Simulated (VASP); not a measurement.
# Sc in VASP: a series of runs

Runs on Sc. Level: PBEsol. Tasks: single point.

Everything below comes from runs of VASP 6.6.1. Logs are shortened: lines on timing, memory, paths and dates and some standing lists are left out, and cuts for length are marked.

**1. The cell of the first run**

It takes space group Fm-3m (No. 225, cubic). Conventional cell: a = 4.677 Å, b = 4.677 Å, c = 4.677 Å, α = 90.00°, β = 90.00°, γ = 90.00°. Within 4.3 Å of Sc (site symmetry m-3m) lie 12 Sc at 3.31 Å.

This isn't the form of Sc at room conditions, which is hcp.

**2. Single point, PBEsol (strain +0.030 along x and y, +0.030 along z)**

INCAR

```
SYSTEM = Sc
  PREC = Accurate
  ENCUT = 520
  EDIFF = 1E-6
  ISMEAR = 0
  SIGMA = 0.15
  LREAL = .False.
  LASPH = .True.
  NELM = 60
  ALGO = Normal
  ISIF = 2
  LWAVE = .False.
  LCHARG = .False.
  GGA = PS
  NBANDS = 12
```

KPOINTS

```
regular mesh
0
Gamma
  18 18 18
  0 0 0
```

POSCAR

```
Sc
1.0
    0.0000000000      2.3386150000      2.3386150000
    2.3386150000      0.0000000000      2.3386150000
    2.3386150000      2.3386150000      0.0000000000
Sc
1
Direct
    0.0000000000      0.0000000000      0.0000000000
```

Potentials or basis: VASP PAW PBE potentials, release 64 (Sc_sv).

Started as:

```bash
cat potpaw_PBE.64/Sc_sv/POTCAR > POTCAR
mpirun -np 1 vasp_std > vasp.out
```

OUTCAR:

```text
SYSTEM = Sc
   PREC = Accurate
   ENCUT = 520
   EDIFF = 1E-6
   ISMEAR = 0
   LREAL = .False.
   LASPH = .True.
   NELM = 60
   ISIF = 2
   GGA = PS

 ion  position               nearest neighbor table
   1  0.000  0.000  0.000-

  LATTYP: Found a face centered cubic cell.
 ALAT       =     4.6772300000

  Lattice vectors:

 A1 = (   0.0000000000,   2.3386150000,   2.3386150000)
 A2 = (   2.3386150000,   0.0000000000,   2.3386150000)
 A3 = (   2.3386150000,   2.3386150000,   0.0000000000)

Analysis of symmetry for initial positions (statically):
=====================================================================
 Subroutine PRICEL returns:
 Original cell was already a primitive cell.

 Routine SETGRP: Setting up the symmetry group for a
 face centered cubic supercell.

 Subroutine GETGRP returns: Found 48 space group operations
 (whereof 48 operations were pure point group operations)
 out of a pool of 48 trial point group operations.

The static configuration has the point symmetry O_h .

Analysis of symmetry for dynamics (positions and initial velocities):
=====================================================================
 Subroutine PRICEL returns:
 Original cell was already a primitive cell.

 Routine SETGRP: Setting up the symmetry group for a
 face centered cubic supercell.

 Subroutine GETGRP returns: Found 48 space group operations
 (whereof 48 operations were pure point group operations)
 out of a pool of 48 trial point group operations.

The dynamic configuration has the point symmetry O_h .

 Subroutine INISYM returns: Found 48 space group operations
 (whereof 48 operations are pure point group operations),
 and found     1 'primitive' translations

----------------------------------------------------------------------------------------

                                     Primitive cell

  volume of cell :      25.5803

  direct lattice vectors                    reciprocal lattice vectors
     0.000000000  2.338615000  2.338615000    -0.213801759  0.213801759  0.213801759
     2.338615000  0.000000000  2.338615000     0.213801759 -0.213801759  0.213801759
     2.338615000  2.338615000  0.000000000     0.213801759  0.213801759 -0.213801759

  length of vectors
     3.307301050  3.307301050  3.307301050     0.370315509  0.370315509  0.370315509

  position of ions in fractional coordinates (direct lattice)
     0.000000000  0.000000000  0.000000000

[... 75 lines left out ...]
   EDIFF  = 0.1E-05   stopping-criterion for ELM
   LREAL  =      F    real-space projection
   EDIFFG = 0.1E-04   stopping-criterion for IOM
   NSW    =      0    number of steps for IOM
   IBRION =     -1    ionic relax: 0-MD 1-quasi-New 2-CG
   NFREE  =      0    steps in history (QN), initial steepest desc. (CG)
   ISIF   =      2    stress and relaxation
   ISYM   =      2    0-nonsym 1-usesym 2-fastsym
   POTIM  = 0.5000    time-step for ionic-motion
   TEBEG  =    0.0;   TEEND  =   0.0 temperature during run
   PSTRESS=    0.0 pullay stress
   NELECT =      11.0000    total number of electrons
   NUPDOWN=      -1.0000    fix difference up-down
   EMIN   =  10.00;   EMAX   =-10.00  energy-range for DOS
   EFERMI =   0.00;   METHOD = LEGACY
   ISMEAR =     0;   SIGMA  =   0.15  broadening in eV -4-tet -1-fermi 0-gaus
   EFERMI_NEDOS =   21; number of points for ismear=-14 and -15
   IALGO  =     38    algorithm
   IMIX   =      4    mixing-type and parameters
     AMIX     =   0.40;   BMIX     =  1.00
     AMIX_MAG =   1.60;   BMIX_MAG =  1.00
  volume/ion in A,a.u.               =      25.58       172.62
  Fermi-wavevector in a.u.,A,eV,Ry     =   1.235673  2.335084 20.774579  1.526889
  Thomas-Fermi vector in A             =   2.370313
   LORBIT       =      0    0 simple, 1 ext, 2 COOP (PROOUT), +10 PAW based schemes
   GGA     = PS    functional components
   LHFCALC =     F    Hartree Fock is set to
   AEXX    =    0.0000 exact exchange contribution
   IVDW    =     0    specifies the selected vdW correction
   LEPSILON=     F    determine dielectric tensor
   LRPA    =     F    only Hartree local field effects (RPA)
 non-spin polarized calculation
 Gauss-broadening in eV      SIGMA  =   0.15
  energy-cutoff  :      520.00
  volume of cell :       25.58
 maximum number of plane-waves:       701
 NGX is ok and might be reduce to    28

 number of electron      11.0000000 magnetization

 Free energy of the ion-electron system (eV)
  ---------------------------------------------------
  ext. energy  EPLUGINS =         0.00000000
  ---------------------------------------------------
  free energy    TOTEN  =        -6.54594864 eV

  energy without entropy =       -6.52238296  energy(sigma->0) =       -6.53416580

 E-fermi :   3.4180     XC(G=0):  -9.8381

 val. band max:        3.4173740896   @ k =   0.4444   0.1667   0.0000
 cond. band min:       3.4192927795   @ k =  -0.2778   0.2778   0.1111
 fundamental gap:      0.0019186899
 Fermi energy:         3.4180364017

 k-point     1 :       0.0000    0.0000    0.0000
  band No.  band energies     occupation
      1     -45.9066      2.00000
      2     -24.4282      2.00000
      3     -24.4282      2.00000
      4     -24.4282      2.00000
      5      -1.7042      2.00000
      6       4.9433      0.00000
      7       4.9433      0.00000
      8       4.9433      0.00000
      9       6.2563      0.00000
     10       6.2563      0.00000
     11      15.7466      0.00000
     12      18.9508      0.00000
[... 331 lines left out ...]
 k-point    24 :      -0.2222    0.0556    0.0000
  band No.  band energies     occupation
      1     -45.8815      2.00000
      2     -24.5977      2.00000
      3     -24.4617      2.00000
      4     -24.4467      2.00000
      5      -0.3244      2.00000
      6       4.1499      0.00000
      7       5.1066      0.00000
      8       5.2040      0.00000
      9       6.0881      0.00000
     10       6.4676      0.00000
     11      13.7076      0.00000
     12      16.2139      0.00000

 [... further k-points ...]
[... 5 lines left out ...]
  --------------------------------------------------------------------------------------
  -------------------------------------------------------------------------------------
  Total       -0.6062888     -0.6062888     -0.6062888     -0.0000000      0.0000000      0.0000000
  in kB      -37.9737868    -37.9737868    -37.9737868     -0.0000000      0.0000000      0.0000000
  external PRESSURE =     -37.9737868 kB  Pullay stress =       0.0000000 kB

 VOLUME and BASIS-vectors are now :
 -----------------------------------------------------------------------------
  energy-cutoff  :      520.00
  volume of cell :       25.58
      direct lattice vectors                 reciprocal lattice vectors
     0.000000000  2.338615000  2.338615000    -0.213801759  0.213801759  0.213801759
     2.338615000  0.000000000  2.338615000     0.213801759 -0.213801759  0.213801759
     2.338615000  2.338615000  0.000000000     0.213801759  0.213801759 -0.213801759

 POSITION                                       TOTAL-FORCE (eV/Angst)
 -----------------------------------------------------------------------------------
      0.00000      0.00000      0.00000         0.000000      0.000000     -0.000000
 -----------------------------------------------------------------------------------
    total drift:                               -0.000000     -0.000000     -0.000000

  FREE ENERGIE OF THE ION-ELECTRON SYSTEM (eV)
  ---------------------------------------------------
  free  energy   TOTEN  =        -6.5459486372 eV

  energy  without entropy=       -6.5223829552  energy(sigma->0) =       -6.53416580
```

OSZICAR:

```text
N       E                     dE             d eps       ncg     rms          rms(c)
DAV:   1     0.735833025775E+02    0.73583E+02   -0.51195E+03  4680   0.891E+02
DAV:   2    -0.590786029496E+01   -0.79491E+02   -0.77957E+02  4684   0.281E+02
DAV:   3    -0.733778694537E+01   -0.14299E+01   -0.14030E+01  6364   0.493E+01
DAV:   4    -0.735941397119E+01   -0.21627E-01   -0.21603E-01  5872   0.479E+00
DAV:   5    -0.735974513134E+01   -0.33116E-03   -0.33116E-03  6216   0.567E-01    0.539E+00
DAV:   6    -0.664215425675E+01    0.71759E+00   -0.10802E+00  7100   0.146E+01    0.154E+00
DAV:   7    -0.655203784380E+01    0.90116E-01   -0.21260E-01  7424   0.616E+00    0.628E-01
DAV:   8    -0.654739776394E+01    0.46401E-02   -0.22770E-02  5988   0.220E+00    0.226E-01
DAV:   9    -0.654597627780E+01    0.14215E-02   -0.46757E-03  7012   0.945E-01    0.379E-02
DAV:  10    -0.654595288684E+01    0.23391E-04   -0.18415E-04  7292   0.174E-01    0.130E-02
DAV:  11    -0.654594854930E+01    0.43375E-05   -0.11633E-05  7224   0.485E-02    0.114E-03
DAV:  12    -0.654594863716E+01   -0.87868E-07   -0.65658E-08  2884   0.357E-03
   1 F= -.65459486E+01 E0= -.65341658E+01  d E =-.235657E-01
```

Wall time 30 s (1 thread of Intel Xeon 6975P-C (Granite Rapids), shared host); peak memory 0.19 GiB.

Results:

```
Free energy            : -6.5459 eV
Pressure               : -3.8 GPa
Band gap on the k mesh : zero (an odd number of electrons rules out a gap without spin polarisation)
```

Caveat: the cell differs from its parent crystal (strain +0.030 along x and y, +0.030 along z); the cell stands under tension; the PAW data sets were made with another functional, which shifts forces and pressure a little.

**3. Single point, PBEsol (strain -0.030 along x and y, -0.015 along z)**

INCAR

```
SYSTEM = Sc
PREC = Accurate
ENCUT = 520
EDIFF = 1E-6
ISMEAR = 0
SIGMA = 0.15
LREAL = .False.
LASPH = .True.
NELM = 80
ALGO = Normal
ISIF = 2
LWAVE = .False.
LCHARG = .True.
GGA = PS
LELF = .True.
LVHAR = .True.
NBANDS = 12
```

KPOINTS

```
Automatic mesh
0
Gamma
  18 18 18
  0 0 0
```

POSCAR

```
Sc
1.0
    0.0000000000      2.2023850000      2.2364425000
    2.2023850000      0.0000000000      2.2364425000
    2.2023850000      2.2023850000      0.0000000000
Sc
1
Direct
    0.0000000000      0.0000000000      0.0000000000
```

Potentials or basis: VASP PAW PBE potentials, release 64 (Sc_sv).

Started as:

```bash
cat potpaw_PBE.64/Sc_sv/POTCAR > POTCAR
mpirun -np 1 vasp_std > vasp.out
```

Wall time 32 s (1 thread of Intel Xeon 6975P-C (Granite Rapids), shared host); peak memory 0.23 GiB.

Results (log left out):

| Property | Result |
| --- | --- |
| Free energy | -6.5390 eV |
| Pressure | 5.2 GPa |
| Band gap on the k mesh | zero (an odd number of electrons rules out a gap without spin polarisation) |

Stress tensor (GPa, compression positive):
```
5.36 0.00 0.00
0.00 5.36 0.00
0.00 0.00 4.86
```

Levels at points of the mesh, in eV from the Fermi level:
| k point | band 2 | band 3 | band 4 | band 5 | band 6 | band 7 | band 8 | band 9 |
| --- | --- | --- | --- | --- | --- | --- | --- | --- |
| (0.00, 0.00, 0.00) | -27.30 | -27.30 | -27.30 | -5.42 | 1.67 | 1.79 | 1.79 | 3.31 |
| (0.50, 0.00, 0.00) | -27.92 | -27.39 | -27.37 | -1.93 | 0.52 | 1.54 | 1.67 | 4.43 |
| (0.50, 0.50, 0.00) | -27.87 | -27.51 | -27.51 | -1.83 | -0.81 | 2.26 | 4.46 | 4.74 |
| (0.50, 0.00, 0.50) | -27.88 | -27.53 | -27.51 | -1.81 | -0.85 | 2.50 | 4.45 | 4.70 |

Caveat: the cell differs from its parent crystal (strain -0.030 along x and y, -0.015 along z); the cell stands under pressure; the PAW data sets were made with another functional, which shifts forces and pressure a little.

(Continued in part 2 of 2.)
